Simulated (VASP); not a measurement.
Here is a VASP 6.6.1 calculation.

Contents of INCAR:

```
SYSTEM = Pd
ALGO = Normal
EDIFF = 1E-6
ENCUT = 500
GGA = PS
GGA_COMPAT = .False.
ISIF = 2
ISMEAR = 0
LASPH = .True.
LCHARG = .True.
LELF = .True.
LREAL = .False.
LVHAR = .True.
LWAVE = .False.
NBANDS = 11
NELM = 120
PREC = Accurate
SIGMA = 0.1
```

The input KPOINTS:

```
k-points
0
Gamma
  8 8 8
  0 0 0
```

The input POSCAR:

```
Pd
1.0
    0.0000000000      1.9400000000      1.9400000000
    1.9400000000      0.0000000000      1.9400000000
    1.9400000000      1.9400000000      0.0000000000
Pd
1
Direct
    0.0000000000      0.0000000000      0.0000000000
```

Potentials or basis: VASP PAW PBE potentials, release 64 (Pd).

Launch:

```sh
$ cat potpaw_PBE.64/Pd/POTCAR > POTCAR
$ mpirun -np 1 vasp_std > vasp.out
```

Q: What does it give for the pressure?

A: -0.1 GPa.

Q: Estimate the band gap on the k mesh.

A: Zero (bands 5 and 6 overlap by 1.63 eV).

Caveat: the PAW data sets were made with another functional, which shifts forces and pressure a little.

Timing: the PBEsol single point behind this took 3.6 s on one MPI rank of Intel Xeon 8481C. The host was shared with other jobs.
